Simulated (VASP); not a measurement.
# Al3In5N8 (Cm) in VASP: further runs

Runs on Al3In5N8. Level: PBEsol. Tasks: single point.

Everything below comes from runs of VASP 6.6.1. Logs are shortened: lines on timing, memory, paths and dates and some standing lists are left out, and cuts for length are marked.

## Step 1: The cell of the first run

It takes space group Cm (No. 8, monoclinic). The conventional cell has a = 11.774 Å, b = 6.724 Å, c = 5.409 Å, α = 90.00°, β = 90.22°, γ = 90.00°. Within 2.5 Å of Al (site symmetry 1) lie 4 N at 1.89 to 1.98 Å. Within 2.5 Å of Al (site symmetry m) lie 4 N at 1.90 to 1.95 Å. In (site symmetry m) has 4 N at 2.13 to 2.18 Å within 2.8 Å. Within 2.8 Å of In (site symmetry m) lie 4 N at 2.14 to 2.20 Å. Within 2.8 Å of In (site symmetry m) lie 4 N at 2.09 to 2.18 Å. Within 2.8 Å of In (site symmetry 1) lie 4 N at 2.09 to 2.16 Å. N (site symmetry 1) has 2 Al at 1.91 Å and 2 In at 2.16 Å within 2.5 Å. Within 2.8 Å of N (site symmetry m) lie 4 In at 2.09 to 2.13 Å.

## Step 2: Single point, PBEsol

Contents of INCAR:

```
SYSTEM = Al3In5N8
PREC = Accurate
ENCUT = 520
EDIFF = 1E-6
ISMEAR = 0
SIGMA = 0.02
LREAL = Auto
LASPH = .TRUE.
NELM = 100
ALGO = Normal
ISIF = 2
LWAVE = .FALSE.
LCHARG = .FALSE.
GGA = PS
NBANDS = 71
```

Contents of KPOINTS:

```
regular mesh
0
G
  4 2 2
  0 0 0
```

Contents of POSCAR:

```
Al3In5N8
1.0
    0.0000000000      0.0104076424     -5.4090995504
   -6.7244977643      0.0000000029      0.0000000000
    3.3622488847      5.8872377986     -0.0111904925
Al In N
3 5 8
Direct
    0.0022334873      0.6608308059      0.3320430812
    0.0022334873      0.1712122754      0.3320430812
    0.5048849952      0.3360269775      0.1720539550
    0.0051648315      0.6683745395      0.8367490789
    0.0036521153      0.1735555131      0.8471110263
    0.5029716887      0.8380543281      0.1761086563
    0.5031353768      0.3249457410      0.6540584906
    0.5031353768      0.8291127496      0.6540584906
    0.6498838635      0.6346748216      0.3143045006
    0.6498838635      0.1796296791      0.3143045006
    0.6119620938      0.6676696476      0.8353392953
    0.6038417041      0.1811489785      0.8622979569
    0.1445892251      0.3484800623      0.1969601247
    0.0998629660      0.8484420987      0.1968841974
    0.1062824626      0.3159840904      0.6378417823
    0.1062824626      0.8218576919      0.6378417823
```

Potentials or basis: VASP PAW PBE potentials, release 64 (Al, In_d, N).

On the command line:

```
$ cat potpaw_PBE.64/Al/POTCAR potpaw_PBE.64/In_d/POTCAR potpaw_PBE.64/N/POTCAR > POTCAR
$ mpirun -np 1 vasp_std > vasp.out
```

OUTCAR:

```text
SYSTEM = Al3In5N8
   PREC = Accurate
   ENCUT = 520
   EDIFF = 1E-6
   ISMEAR = 0
   LREAL = Auto
   LASPH = .TRUE.
   NELM = 100
   ISIF = 2
   GGA = PS

 ion  position               nearest neighbor table
   1  0.002  0.661  0.332-  16 1.89   9 1.91  14 1.96  13 1.98   2 3.29   8 3.29   3 3.29   5 3.30
                             3 3.31   8 3.31   6 3.33   6 3.33   4 3.38   4 3.40   5 3.48
   2  0.002  0.171  0.332-  15 1.89  10 1.91  14 1.96  13 1.98   1 3.29   7 3.29   3 3.29   5 3.30
                             3 3.31   7 3.31   6 3.33   6 3.33   4 3.38   4 3.40   5 3.48
   3  0.505  0.336  0.172-  12 1.90  10 1.91   9 1.91  13 1.95   2 3.29   1 3.29   5 3.30   8 3.31
                             7 3.31   2 3.31   1 3.31   5 3.32   6 3.36   6 3.36   8 3.48   7 3.48
   4  0.005  0.668  0.837-  11 2.13  16 2.14  15 2.14  14 2.18   8 3.36   7 3.36   6 3.36   5 3.36
                             5 3.36   6 3.37   8 3.38   7 3.38   2 3.38   1 3.38   2 3.40   1 3.40
   5  0.004  0.174  0.847-  16 2.14  15 2.14  12 2.16  13 2.20   2 3.30   1 3.30   3 3.30   3 3.32
                             4 3.36   4 3.36   8 3.37   7 3.37   8 3.38   7 3.38   1 3.48   2 3.48
   6  0.503  0.838  0.176-  11 2.09   9 2.16  10 2.16  14 2.18   8 3.27   7 3.27   1 3.33   2 3.33
                             1 3.33   2 3.33   4 3.36   3 3.36   3 3.36   4 3.37   7 3.51   8 3.51
   7  0.503  0.325  0.654-  11 2.09  12 2.14  15 2.15  10 2.16   6 3.27   2 3.29   3 3.31   2 3.31
                             8 3.33   4 3.36   5 3.37   5 3.38   4 3.38   8 3.39   3 3.48   6 3.51
   8  0.503  0.829  0.654-  11 2.09  12 2.14  16 2.15   9 2.16   6 3.27   1 3.29   3 3.31   1 3.31
                             7 3.33   4 3.36   5 3.37   5 3.38   4 3.38   7 3.39   3 3.48   6 3.51
   9  0.650  0.635  0.314-   1 1.91   3 1.91   8 2.16   6 2.16
  10  0.650  0.180  0.314-   2 1.91   3 1.91   7 2.16   6 2.16
  11  0.612  0.668  0.835-   6 2.09   7 2.09   8 2.09   4 2.13
  12  0.604  0.181  0.862-   3 1.90   7 2.14   8 2.14   5 2.16
  13  0.145  0.348  0.197-   3 1.95   2 1.98   1 1.98   5 2.20
  14  0.100  0.848  0.197-   1 1.96   2 1.96   4 2.18   6 2.18
  15  0.106  0.316  0.638-   2 1.89   4 2.14   5 2.14   7 2.15
  16  0.106  0.822  0.638-   1 1.89   4 2.14   5 2.14   8 2.15

  LATTYP: Found a base centered monoclinic cell.
 ALAT       =    11.7744968710
 B/A-ratio  =     0.5711070153
 C/A-ratio  =     0.4593919912
 COS(beta)  =    -0.0038248901

  Lattice vectors:

 A1 = (   3.3622488796,  -5.8872378015,   0.0111904925)
 A2 = (  -3.3622488847,  -5.8872377986,   0.0111904925)
 A3 = (   0.0000000000,   0.0104076424,  -5.4090995504)

Analysis of symmetry for initial positions (statically):
=====================================================================
 Subroutine PRICEL returns:
 Original cell was already a primitive cell.

 Routine SETGRP: Setting up the symmetry group for a
 base centered monoclinic supercell.

 Subroutine GETGRP returns: Found  2 space group operations
 (whereof  1 operations were pure point group operations)
 out of a pool of  4 trial point group operations.

The static configuration has the point symmetry C_1 .
 The point group associated with its full space group is C_1h.

Analysis of symmetry for dynamics (positions and initial velocities):
=====================================================================
 Subroutine PRICEL returns:
 Original cell was already a primitive cell.

 Routine SETGRP: Setting up the symmetry group for a
 base centered monoclinic supercell.

 Subroutine GETGRP returns: Found  2 space group operations
 (whereof  1 operations were pure point group operations)
 out of a pool of  4 trial point group operations.

The dynamic configuration has the point symmetry C_1 .
 The point group associated with its full space group is C_1h.

 Subroutine INISYM returns: Found  2 space group operations
 (whereof  1 operations are pure point group operations),
 and found     1 'primitive' translations

----------------------------------------------------------------------------------------

                                     Primitive cell

  volume of cell :     214.1385

  direct lattice vectors                    reciprocal lattice vectors
     0.000000000  0.010407642 -5.409099550    -0.000000000 -0.000351410 -0.184874330
    -6.724497764  0.000000003  0.000000000    -0.148709991  0.084929783  0.000163413
     3.362248885  5.887237799 -0.011190492     0.000000000  0.169859566  0.000326827

  length of vectors
     5.409109563  6.724497764  6.779705870     0.184874664  0.171253485  0.169859880

  position of ions in fractional coordinates (direct lattice)
     0.002233487  0.660830806  0.332043081
     0.002233487  0.171212275  0.332043081
     0.504884995  0.336026977  0.172053955
     0.005164831  0.668374540  0.836749079
     0.003652115  0.173555513  0.847111026
     0.502971689  0.838054328  0.176108656
[... 8 lines left out ...]
[... 81 lines left out ...]
   NELECT =     114.0000    total number of electrons
   NUPDOWN=      -1.0000    fix difference up-down
   EMIN   =  10.00;   EMAX   =-10.00  energy-range for DOS
   EFERMI =   0.00;   METHOD = LEGACY
   ISMEAR =     0;   SIGMA  =   0.02  broadening in eV -4-tet -1-fermi 0-gaus
   EFERMI_NEDOS =   21; number of points for ismear=-14 and -15
   IALGO  =     38    algorithm
   IMIX   =      4    mixing-type and parameters
     AMIX     =   0.40;   BMIX     =  1.00
     AMIX_MAG =   1.60;   BMIX_MAG =  1.00
  volume/ion in A,a.u.               =      13.38        90.32
  Fermi-wavevector in a.u.,A,eV,Ry     =   1.326818  2.507323 23.952339  1.760447
  Thomas-Fermi vector in A             =   2.456177
   LORBIT       =      0    0 simple, 1 ext, 2 COOP (PROOUT), +10 PAW based schemes
   GGA     = PS    functional components
   LHFCALC =     F    Hartree Fock is set to
   AEXX    =    0.0000 exact exchange contribution
   IVDW    =     0    specifies the selected vdW correction
   LEPSILON=     F    determine dielectric tensor
   LRPA    =     F    only Hartree local field effects (RPA)
 non-spin polarized calculation
 Gauss-broadening in eV      SIGMA  =   0.02
  energy-cutoff  :      520.00
  volume of cell :      214.14
 maximum number of plane-waves:      5816
   NGX = 21   NGY = 25   NGZ = 25

 number of electron     113.9999999 magnetization

 Free energy of the ion-electron system (eV)
  ---------------------------------------------------
  ext. energy  EPLUGINS =         0.00000000
  ---------------------------------------------------
  free energy    TOTEN  =      -103.75829560 eV

  energy without entropy =     -103.75829560  energy(sigma->0) =     -103.75829560

 E-fermi :   6.7883     XC(G=0): -11.1000

 val. band max:        6.6323210539   @ k =   0.0000   0.0000   0.0000
 cond. band min:       7.3891860788   @ k =   0.0000   0.0000   0.0000
 fundamental gap:      0.7568650249
 Fermi energy:         6.7883020323

 k-point     1 :       0.0000    0.0000    0.0000
  band No.  band energies     occupation
      1      -8.4364      2.00000
      2      -8.3411      2.00000
      3      -8.1373      2.00000
      4      -8.1371      2.00000
      5      -7.7880      2.00000
      6      -7.6974      2.00000
[... 61 lines left out ...]
     68      12.5731      0.00000
     69      13.7239      0.00000

 k-point     2 :       0.2500   -0.0000    0.0000
  band No.  band energies     occupation
      1      -8.3977      2.00000
      2      -8.2496      2.00000
      3      -8.1004      2.00000
      4      -8.0931      2.00000
      5      -7.7678      2.00000
      6      -7.6865      2.00000
[... 61 lines left out ...]
     68      13.0847      0.00000
     69      13.4905      0.00000

 k-point     3 :       0.5000   -0.0000    0.0000
  band No.  band energies     occupation
      1      -8.3557      2.00000
      2      -8.1589      2.00000
      3      -8.0630      2.00000
      4      -8.0371      2.00000
      5      -7.7526      2.00000
      6      -7.6732      2.00000
[... 421 lines left out ...]
     68      13.0416      0.00000
     69      13.2032      0.00000

 k-point     9 :       0.5000    0.0000    0.5000
  band No.  band energies     occupation
      1      -8.3023      2.00000
      2      -8.1076      2.00000
      3      -8.0407      2.00000
      4      -7.9904      2.00000
      5      -7.7612      2.00000
      6      -7.6800      2.00000
[... 61 lines left out ...]
     68      13.0591      0.00000
     69      13.1996      0.00000
 [bands above 69 left out]

------------------------ aborting loop because EDIFF is reached ----------------------------------------

  FORCE on cell =-STRESS in cart. coord.  units (eV):
  Direction    XX          YY          ZZ          XY          YZ          ZX
  --------------------------------------------------------------------------------------
  -------------------------------------------------------------------------------------
  Total        0.2801623      0.2719999     -0.3005695     -0.0000000     -0.0080907     -0.0000000
  in kB        2.0961653      2.0350943     -2.2488508     -0.0000000     -0.0605347     -0.0000000
  external PRESSURE =       0.6274696 kB  Pullay stress =       0.0000000 kB

 VOLUME and BASIS-vectors are now :
 -----------------------------------------------------------------------------
  energy-cutoff  :      520.00
  volume of cell :      214.14
      direct lattice vectors                 reciprocal lattice vectors
     0.000000000  0.010407642 -5.409099550    -0.000000000 -0.000351410 -0.184874330
    -6.724497764  0.000000003  0.000000000    -0.148709991  0.084929783  0.000163413
     3.362248885  5.887237799 -0.011190492     0.000000000  0.169859566  0.000326827

 POSITION                                       TOTAL-FORCE (eV/Angst)
 -----------------------------------------------------------------------------------
     -3.32734      1.95484     -0.01580        -0.007125      0.016486     -0.009640
     -0.03491      1.95484     -0.01580         0.007125      0.016486     -0.009640
     -1.68112      1.01818     -2.73290        -0.000000     -0.006976     -0.026770
     -1.68112      4.92619     -0.03730        -0.000000     -0.018406      0.007444
      1.68112      4.98718     -0.02923        -0.000000     -0.010696     -0.017205
     -5.04337      1.04203     -2.72259        -0.000000     -0.028936     -0.011809
[... 8 lines left out ...]
      0.01975      3.75623     -0.58203        -0.002377     -0.010977      0.020649
     -3.38200      3.75623     -0.58203         0.002377     -0.010977      0.020649
 -----------------------------------------------------------------------------------
    total drift:                                0.000005     -0.028998      0.018728

  FREE ENERGIE OF THE ION-ELECTRON SYSTEM (eV)
  ---------------------------------------------------
  free  energy   TOTEN  =      -103.7582955959 eV

  energy  without entropy=     -103.7582955959  energy(sigma->0) =     -103.75829560
```

Wall time 3.7 min (1 thread of Intel Xeon Platinum 8259CL at 2.50GHz (Skylake/Cascade Lake), shared host); peak memory 0.35 GiB.

Results:

- Free energy: -103.7583 eV
- Pressure: 0.1 GPa
- Largest force: 0.049 eV/Å
- Band gap on the k mesh: 0.76 eV

Forces on the atoms (eV/Å):
```
Al  -0.007  0.016 -0.010
Al   0.007  0.016 -0.010
Al   0.000 -0.007 -0.027
In   0.000 -0.018  0.007
In   0.000 -0.011 -0.017
In   0.000 -0.029 -0.012
In  -0.006  0.011  0.000
In   0.006  0.011  0.000
N    0.016 -0.005 -0.027
N   -0.016 -0.005 -0.027
N    0.000  0.005  0.004
N    0.000  0.022  0.044
N    0.000  0.010 -0.010
N    0.000  0.004  0.041
N   -0.002 -0.011  0.021
N    0.002 -0.011  0.021
```

Caveat: the k points lie up to 0.54 Å⁻¹ apart; the PAW data sets were made with another functional, which shifts forces and pressure a little; spin-orbit coupling is left out, which moves the levels of the heavy elements.

## Step 3: Single point, PBEsol

Contents of INCAR:

```
ALGO = Normal
EDIFF = 1E-6
ENCUT = 520
GGA = PS
ISIF = 2
ISMEAR = 0
LASPH = T
LCHARG = T
LELF = T
LREAL = Auto
LVHAR = T
LWAVE = F
NBANDS = 71
NELM = 100
PREC = Accurate
SIGMA = 0.1
```

Contents of KPOINTS:

```
k-points
0
Gamma
  4 3 3
```

Contents of POSCAR:

```
Al3In5N8
1.0
    0.0000000000      0.0000000000     -5.4347949200
   -6.7455227300      0.0000000000      0.0000000000
    3.3727613700      5.8417940500      0.0000000000
Al In N
3 5 8
Direct
    0.0000000000      0.6666666700      0.3333333300
    0.0000000000      0.1666666700      0.3333333300
    0.5000000000      0.3333333300      0.1666666700
    0.0000000000      0.6666666700      0.8333333300
    0.0000000000      0.1666666700      0.8333333300
    0.5000000000      0.8333333300      0.1666666700
    0.5000000000      0.3333333300      0.6666666700
    0.5000000000      0.8333333300      0.6666666700
    0.6250000000      0.6666666700      0.3333333300
    0.6250000000      0.1666666700      0.3333333300
    0.6250000000      0.6666666700      0.8333333300
    0.6250000000      0.1666666700      0.8333333300
    0.1250000000      0.3333333300      0.1666666700
    0.1250000000      0.8333333300      0.1666666700
    0.1250000000      0.3333333300      0.6666666700
    0.1250000000      0.8333333300      0.6666666700
```

Potentials or basis: VASP PAW PBE potentials, release 64 (Al, In_d, N).

On the command line:

```
$ cat potpaw_PBE.64/Al/POTCAR potpaw_PBE.64/In_d/POTCAR potpaw_PBE.64/N/POTCAR > POTCAR
$ mpirun -np 1 vasp_std > vasp.out
```

It took 5.2 min on 1 thread of Intel Xeon Platinum 8259CL at 2.50GHz (Skylake/Cascade Lake), shared host; peak memory 0.38 GiB.

The run converged. Its results:

```yaml
Free_energy: -101.3446 eV
Pressure: 5.3 GPa
Largest_force: 3.745 eV/Å
Band_gap_on_the_k_mesh: 0.77 eV
```

Forces in eV/Å, atoms in the order of the input:
```
Al   0.081  0.127 -0.065
Al  -0.081  0.127 -0.065
Al   0.000  0.089 -0.314
In   0.000 -0.149 -0.211
In   0.000 -0.006 -0.320
In   0.000 -0.007 -0.517
In  -0.127 -0.066 -0.405
In   0.127 -0.066 -0.405
N    2.455 -1.458 -1.945
N   -2.455 -1.458 -1.945
N    0.000  0.034  0.466
N    0.000  2.880  1.474
N    0.000  2.816 -1.002
N    0.000  2.865  2.412
N    0.032 -2.864  1.422
N   -0.032 -2.864  1.422
```

Stress tensor (GPa, compression positive):
```
4.37 0.00 0.00
0.00 4.03 0.01
0.00 0.01 7.60
```

Levels at points of the mesh, in eV from the valence-band top:
```
           k point  band 54  band 55  band 56  band 57  band 58  band 59  band 60  band 61
(0.00, 0.00, 0.00)    -0.85    -0.17    -0.10     0.00     0.77     3.71     4.51     4.57
(0.50, 0.00, 0.00)    -0.71    -0.65    -0.44    -0.43     3.18     3.29     3.55     3.68
```

Caveat: the cell stands under pressure; the PAW data sets were made with another functional, which shifts forces and pressure a little; spin-orbit coupling is left out, which moves the levels of the heavy elements.

## Step 4: Single point, PBEsol

Contents of INCAR:

```
SYSTEM = Al3In5N8
ALGO = Normal
EDIFF = 1E-7
ENCUT = 520
GGA = PS
ISIF = 2
ISMEAR = 0
LASPH = .True.
LCHARG = .True.
LELF = .True.
LREAL = Auto
LVHAR = .True.
LWAVE = .False.
NBANDS = 71
NELM = 80
PREC = Accurate
SIGMA = 0.1
```

Contents of KPOINTS:

```
k-points
0
Gamma
  4 3 3
  0 0 0
```

Contents of POSCAR:

```
Al3In5N8
1.0
    0.0000000000      0.0098868469     -5.4083951668
   -6.7266669722      0.0000000029      0.0000000000
    3.3633334886      5.8846153962     -0.0106272498
Al In N
3 5 8
Direct
    0.0022297749      0.6610990961      0.3322345239
    0.0022297749      0.1711354278      0.3322345239
    0.5049025167      0.3359293274      0.1718586548
    0.0052490013      0.6683743461      0.8367486922
    0.0034630472      0.1736239143      0.8472478286
    0.5029465348      0.8379236101      0.1758472202
    0.5031078128      0.3249160879      0.6540001910
    0.5031078128      0.8290841030      0.6540001910
    0.6498476830      0.6345462101      0.3140819714
    0.6498476830      0.1795357613      0.3140819714
    0.6121057986      0.6675473345      0.8350946691
    0.6038367575      0.1810487290      0.8620974580
    0.1444628338      0.3486415599      0.1972831198
    0.0999798824      0.8485004197      0.1970008394
    0.1063415432      0.3160305362      0.6380940727
    0.1063415432      0.8220635365      0.6380940727
```

On the command line:

```
$ cat potpaw_PBE.64/Al/POTCAR potpaw_PBE.64/In_d/POTCAR potpaw_PBE.64/N/POTCAR > POTCAR
$ mpirun -np 1 vasp_std > vasp.out
```

Wall time 6.4 min (1 thread of Intel Xeon Platinum 8259CL at 2.50GHz (Skylake/Cascade Lake), shared host); peak memory 0.38 GiB.

The run converged. Its results:

- Free energy: -103.9379 eV
- Pressure: 0.1 GPa
- Largest force: 0.030 eV/Å
- Band gap on the k mesh: 0.77 eV

Forces on the atoms (eV/Å):
```
Al   0.016 -0.004  0.002
Al  -0.016 -0.004  0.002
Al   0.000  0.013  0.011
In   0.000 -0.015  0.006
In   0.000  0.004 -0.023
In   0.000 -0.009 -0.020
In  -0.002  0.000 -0.004
In   0.002  0.000 -0.004
N    0.007 -0.001 -0.016
N   -0.007 -0.001 -0.016
N    0.000  0.004  0.009
N    0.000  0.020  0.022
N    0.000  0.010 -0.018
N    0.000  0.019  0.023
N    0.000 -0.018  0.014
N    0.000 -0.018  0.014
```

Stress tensor (GPa, compression positive):
```
 0.08  0.00  0.00
 0.00  0.20 -0.03
 0.00 -0.03  0.14
```

Levels at points of the mesh, in eV from the valence-band top:
```
           k point  band 55  band 56  band 57  band 58  band 59  band 60
(0.00, 0.00, 0.00)    -0.39    -0.23     0.00     0.77     3.17     3.92
(0.50, 0.00, 0.00)    -0.53    -0.47    -0.36     2.87     3.04     3.40
```

Caveat: the PAW data sets were made with another functional, which shifts forces and pressure a little; spin-orbit coupling is left out, which moves the levels of the heavy elements.

## Step 5: Overview

| cell | k mesh | smearing | gap on the mesh (eV) | pressure (GPa) | largest force (eV/Å) |
| --- | --- | --- | --- | --- | --- |
| a = 5.409, b = 6.724, c = 6.780 Å, angles 119.7, 89.8, 90.0°, 16 atoms, atomic positions A | 4 × 2 × 2 | gaussian 0.02 eV | 0.76 | 0.1 | 0.05 |
| a = 5.435, b = 6.746, c = 6.746 Å, angles 120.0, 90.0, 90.0°, 16 atoms, atomic positions B | 4 × 3 × 3 | gaussian 0.1 eV | 0.77 | 5.3 | 3.74 |
| a = 5.408, b = 6.727, c = 6.778 Å, angles 119.7, 89.8, 90.0°, 16 atoms, atomic positions A | 4 × 3 × 3 | gaussian 0.1 eV | 0.77 | 0.1 | 0.03 |

Alike in all rows: task single point; level PBEsol; potentials or basis VASP PAW PBE potentials, release 64 (Al, In_d, N); no spin polarisation; cutoff (eV) 520.

Caveats: some runs use coarse meshes; the PAW data sets were made with another functional, which shifts forces and pressure a little; spin-orbit coupling is left out, which moves the levels of the heavy elements; the cell stands under pressure (at least some runs).

Total energies depend on the potentials used, so only differences within one code and one set of settings carry meaning.
